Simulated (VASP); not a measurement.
Crystal: ZnO.

```
Zn O
1.0
     2.64617    0.00000    0.00000
     0.00000    2.64617    0.00000
     0.00000    0.00000    2.64617
Zn O
1 1
Cartesian
  0.0000 0.0000 0.0000
  1.3231 1.3231 1.3231
```

Base run:

* Program: VASP 6.6.1
* Functional: PBE
* Potentials or basis: VASP PAW PBE potentials, release 64 (Zn, O)
* Cutoff: 600 eV
* k mesh: 8 × 8 × 8
* Occupations: fermi-dirac, width 0.02 eV
* Spin: no spin polarisation

Its results: band gap on the k mesh zero (bands 9 and 10 overlap by 0.60 eV); pressure 9.0 GPa.

The run is repeated on the same cell with these changes: functional from PBE to r2SCAN; cutoff from 600 eV to 660 eV. What comes out?

Band gap on the k mesh zero (bands 9 and 10 overlap by 0.05 eV); pressure 0.8 GPa.

Caveats: the structure was generated, so it needn't be the stable form of ZnO; semilocal functionals underestimate gaps, and a narrow one can read as zero; the cell stands under pressure (at least some runs); the PAW data sets were made with another functional, which shifts forces and pressure a little (at least some runs).

Wall-clock times with 2 atoms in the input: PBE single point, 18 s; r2SCAN single point, 63 s. They ran on one MPI rank of virtual AMD Turin. Launch command: `mpirun -np 1 vasp_std > vasp.out`. Each time covers all that its run computed. The hosts were shared with other jobs.
